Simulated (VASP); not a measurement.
# LiPb (Pm-3m) in VASP: vibrations by perturbation theory with LDA

Aim: the vibrations by perturbation theory of LiPb with LDA.

All numbers are computed with VASP 6.6.1; they aren't measurements. Logs are shortened: lines on timing, memory, paths and dates and some standing lists are left out, and cuts for length are marked.

## Step 1: The cell of the first run

Symmetry: Pm-3m, No. 221, cubic system. Conventional cell: a = 3.466 Å, b = 3.466 Å, c = 3.466 Å, α = 90.00°, β = 90.00°, γ = 90.00°. Within 4.0 Å of Li (site symmetry m-3m) lie 8 Pb at 3.00 Å and 6 Li at 3.47 Å. Within 4.0 Å of Pb (site symmetry m-3m) lie 8 Li at 3.00 Å and 6 Pb at 3.47 Å.

## Step 2: Vibrations by perturbation theory, LDA

INCAR

```
  PREC = Accurate
  ENCUT = 520
  EDIFF = 1E-8
  ISMEAR = -1
  SIGMA = 0.15
  LREAL = False
  LASPH = True
  NELM = 60
  ALGO = Normal
  ISIF = 2
  LWAVE = False
  LCHARG = False
  GGA = CA
  NBANDS = 16
  IBRION = 8
  NSW = 1
```

KPOINTS

```
Automatic mesh
0
Gamma
  12 12 12
```

POSCAR

```
LiPb
1.0
    2.4506152354      1.4148633658      2.0009949916
   -2.4506152354      1.4148633658      2.0009949916
    0.0000000000     -2.8297267318      2.0009949916
Li Pb
1 1
Direct
    0.5000000000      0.5000000000      0.5000000000
    0.0000000000      0.0000000000      0.0000000000
```

Potentials or basis: VASP PAW LDA potentials, release 64 (Li_sv, Pb_d).

The run is started by

```bash
$ cat potpaw_LDA.64/Li_sv/POTCAR potpaw_LDA.64/Pb_d/POTCAR > POTCAR
$ mpirun -np 1 vasp_std > vasp.out
```

OUTCAR:

```text
PREC = Accurate
   ENCUT = 520
   EDIFF = 1E-8
   ISMEAR = -1
   LREAL = False
   LASPH = True
   NELM = 60
   ISIF = 2
   GGA = CA
   IBRION = 8
   NSW = 1

 ion  position               nearest neighbor table
   1  0.500  0.500  0.500-   2 3.00   2 3.00   2 3.00   2 3.00   2 3.00   2 3.00   2 3.00   2 3.00

   2  0.000  0.000  0.000-   1 3.00   1 3.00   1 3.00   1 3.00   1 3.00   1 3.00   1 3.00   1 3.00

  LATTYP: Found a trigonal (rhomboedric) cell.
 ALAT       =     3.4657371990
 COS(alpha) =     0.0000253318

  Lattice vectors:

 A1 = (   2.4506152354,   1.4148633658,   2.0009949916)
 A2 = (  -2.4506152354,   1.4148633658,   2.0009949916)
 A3 = (   0.0000000000,  -2.8297267318,   2.0009949916)

Analysis of symmetry for initial positions (statically):
=====================================================================
 Subroutine PRICEL returns:
 Original cell was already a primitive cell.

 Routine SETGRP: Setting up the symmetry group for a
 trigonal (rhombohedral) supercell.

 Subroutine GETGRP returns: Found 12 space group operations
 (whereof 12 operations were pure point group operations)
 out of a pool of 12 trial point group operations.

The static configuration has the point symmetry D_3d.

Analysis of symmetry for dynamics (positions and initial velocities):
=====================================================================
 Subroutine PRICEL returns:
 Original cell was already a primitive cell.

 Routine SETGRP: Setting up the symmetry group for a
 trigonal (rhombohedral) supercell.

 Subroutine GETGRP returns: Found 12 space group operations
 (whereof 12 operations were pure point group operations)
 out of a pool of 12 trial point group operations.

The dynamic configuration has the point symmetry D_3d.

 Subroutine INISYM returns: Found 12 space group operations
 (whereof 12 operations are pure point group operations),
 and found     1 'primitive' translations

----------------------------------------------------------------------------------------

                                     Primitive cell

  volume of cell :      41.6281

  direct lattice vectors                    reciprocal lattice vectors
     2.450615235  1.414863366  2.000994992     0.204030397  0.117797005  0.166583792
    -2.450615235  1.414863366  2.000994992    -0.204030397  0.117797005  0.166583792
     0.000000000 -2.829726732  2.000994992     0.000000000 -0.235594010  0.166583792

  length of vectors
     3.465737199  3.465737199  3.465737199     0.288538900  0.288538900  0.288538900

  position of ions in fractional coordinates (direct lattice)
     0.500000000  0.500000000  0.500000000
     0.000000000  0.000000000  0.000000000

  ion indices of the primitive-cell ions
   primitive index   ion index
                 1           1
                 2           2

----------------------------------------------------------------------------------------

 KPOINTS: Automatic mesh

Automatic generation of k-mesh.
 Grid dimensions read from file:
 generate k-points for:   12   12   12

 Generating k-lattice:

  Cartesian coordinates                     Fractional coordinates (reciprocal lattice)
     0.017002533  0.009816417  0.013881983     0.083333333  0.000000000  0.000000000
    -0.017002533  0.009816417  0.013881983     0.000000000  0.083333333  0.000000000
     0.000000000 -0.019632834  0.013881983     0.000000000  0.000000000  0.083333333

  Length of vectors
     0.024044908  0.024044908  0.024044908

  Shift w.r.t. Gamma in fractional coordinates (k-lattice)
     0.000000000  0.000000000  0.000000000

 Subroutine IBZKPT returns following result:
[... 71 lines left out ...]
  Fermi-wavevector in a.u.,A,eV,Ry     =   1.214588  2.295238 20.071628  1.475223
  Thomas-Fermi vector in A             =   2.350002
   LORBIT       =      0    0 simple, 1 ext, 2 COOP (PROOUT), +10 PAW based schemes
   GGA     = CA    functional components
   LHFCALC =     F    Hartree Fock is set to
   AEXX    =    0.0000 exact exchange contribution
   IVDW    =     0    specifies the selected vdW correction
   LEPSILON=     F    determine dielectric tensor
   LRPA    =     F    only Hartree local field effects (RPA)
 non-spin polarized calculation
  energy-cutoff  :      520.00
  volume of cell :       41.63
 maximum number of plane-waves:      1141
 NGX is ok and might be reduce to    28

--------------------------------------- Ionic step        1  -------------------------------------------

 number of electron      17.0000004 magnetization

 Free energy of the ion-electron system (eV)
  ---------------------------------------------------
  ext. energy  EPLUGINS =         0.00000000
  ---------------------------------------------------
  free energy    TOTEN  =        -6.97865606 eV

  energy without entropy =       -6.92367297  energy(sigma->0) =       -6.95116452

 E-fermi :   5.9731     XC(G=0):  -9.9605

 val. band max:        5.9396367386   @ k =   0.1667   0.0000   0.0000
 cond. band min:       5.9899846272   @ k =   0.5000   0.2500   0.0000
 fundamental gap:      0.0503478885
 Fermi energy:         5.9730502712

 k-point     1 :       0.0000    0.0000    0.0000
  band No.  band energies     occupation
      1     -39.7474      2.00000
      2     -10.9742      2.00000
      3     -10.9742      2.00000
      4     -10.6727      2.00000
      5     -10.6727      2.00000
      6     -10.6727      2.00000
[... 433 lines left out ...]
      3     -10.7924      2.00000
      4     -10.7582      2.00000
      5     -10.7009      2.00000
      6     -10.6876      2.00000
[... 8 lines left out ...]
     15      17.0050      0.00000
     16      18.5378      0.00000

 [... further k-points ...]
[... 5 lines left out ...]
  --------------------------------------------------------------------------------------
  -------------------------------------------------------------------------------------
  Total       -0.0006869     -0.0006869     -0.0010495      0.0000000      0.0000000      0.0000000
  in kB       -0.0264392     -0.0264392     -0.0403933      0.0000000      0.0000000      0.0000000
  external PRESSURE =      -0.0310906 kB  Pullay stress =       0.0000000 kB

 VOLUME and BASIS-vectors are now :
 -----------------------------------------------------------------------------
  energy-cutoff  :      520.00
  volume of cell :       41.63
      direct lattice vectors                 reciprocal lattice vectors
     2.450615235  1.414863366  2.000994992     0.204030397  0.117797005  0.166583792
    -2.450615235  1.414863366  2.000994992    -0.204030397  0.117797005  0.166583792
     0.000000000 -2.829726732  2.000994992     0.000000000 -0.235594010  0.166583792

 POSITION                                       TOTAL-FORCE (eV/Angst)
 -----------------------------------------------------------------------------------
      0.00000     -0.00000      3.00149        -0.000000     -0.000000      0.000000
      0.00000      0.00000      0.00000         0.000000      0.000000     -0.000000
 -----------------------------------------------------------------------------------
    total drift:                               -0.000000     -0.000000      0.000000

  FREE ENERGIE OF THE ION-ELECTRON SYSTEM (eV)
  ---------------------------------------------------
  free  energy   TOTEN  =        -6.9786560627 eV

  energy  without entropy=       -6.9236729741  energy(sigma->0) =       -6.95116452

[... ionic steps 2 to 3 ...]

--------------------------------------- Ionic step        4  -------------------------------------------

------------------------ aborting loop because EDIFF is reached ----------------------------------------
[... 11 lines left out ...]
[... ionic steps 8 to 8 ...]

--------------------------------------- Ionic step        9  -------------------------------------------

 Free energy of the ion-electron system (eV)
  ---------------------------------------------------
  ---------------------------------------------------
  free energy    TOTEN  =        -0.33048628 eV

  energy without entropy =       -0.33048628

------------------------ aborting loop because EDIFF is reached ----------------------------------------

 INTERNAL STRAIN TENSOR  FOR ION    2  DIRECTION 3   (eV/Angst):
 -----------------------------------------------------------------------------
    -0.00281  0.00000  0.00000
     0.00000 -0.00281 -0.00000
     0.00000  0.00000 -0.00466

 INTERNAL STRAIN TENSOR FOR ION    2 for displacements in x,y,z  (eV/Angst):
          X           Y           Z          XY          YZ          ZX
  --------------------------------------------------------------------------------
  x     0.00000     0.00000     0.00000     0.00000     0.00000     0.00000
  y     0.00000     0.00000     0.00000     0.00000     0.00000     0.00000
  z     0.00000     0.00000     0.00000     0.00000     0.00000     0.00000

 SECOND DERIVATIVES (NOT SYMMETRIZED)
 ------------------------------------
               1X          1Y          1Z          2X          2Y          2Z
  1X    -1.690843    0.000000   -0.000000    1.690843    0.000000    0.000000
  1Y     0.000000   -1.690843    0.000000    0.000000    1.690843   -0.000000
  1Z     0.000000    0.000000   -1.713838    0.000000   -0.000000    1.713838
  2X     1.648398    0.000000    0.000000   -1.648398    0.000000    0.000000
  2Y     0.000000    1.648398   -0.000000    0.000000   -1.648398    0.000000
  2Z     0.000000   -0.000000    1.648210    0.000000    0.000000   -1.648210

 Eigenvectors and eigenvalues of the dynamical matrix
 ----------------------------------------------------

   1 f  =    7.854740 THz    49.352790 2PiTHz  262.005939 cm-1    32.484582 meV
             X         Y         Z           dx          dy          dz
      0.000000 -0.000000  3.001492     0.000000   -0.000000    0.984113
      0.000000  0.000000  0.000000     0.000000    0.000000   -0.177545
[... 21 lines left out ...]
   6 f/i=    0.026790 THz     0.168327 2PiTHz    0.893623 cm-1     0.110795 meV
             X         Y         Z           dx          dy          dz
      0.000000 -0.000000  3.001492     0.000000    0.000000   -0.177545
      0.000000  0.000000  0.000000    -0.000000    0.000000   -0.984113

--------------------------------------------------------------------------------------------------------

 ELASTIC MODULI CONTR FROM IONIC RELAXATION (kBar)
 Direction    XX          YY          ZZ          XY          YZ          ZX
 --------------------------------------------------------------------------------
 XX           0.0000      0.0000      0.0000      0.0000      0.0000      0.0000
 YY           0.0000      0.0000      0.0000      0.0000      0.0000      0.0000
 ZZ           0.0000      0.0000      0.0000      0.0000      0.0000      0.0000
 XY           0.0000      0.0000      0.0000      0.0000      0.0000      0.0000
 YZ           0.0000      0.0000      0.0000      0.0000      0.0000      0.0000
 ZX           0.0000      0.0000      0.0000      0.0000      0.0000      0.0000
 --------------------------------------------------------------------------------
```

Run time: 25 min. Hardware: 1 thread of Intel Xeon Platinum 8488C (Sapphire Rapids), shared host; peak memory 0.69 GiB.

Results:

```
Highest phonon frequency at Γ : 262 cm⁻¹
```

Phonon frequencies in cm⁻¹ (negative: imaginary):
```csv
q point,frequencies
"(0.000, 0.000, 0.000)",-1 -1 -1 260 260 262
```

Caveat: the cutoff is under 1.25 times the usual one of these potentials, so pressure, stress and relaxed cells hold a basis-set (Pulay) error; spin-orbit coupling is left out, which moves the levels of the heavy elements.
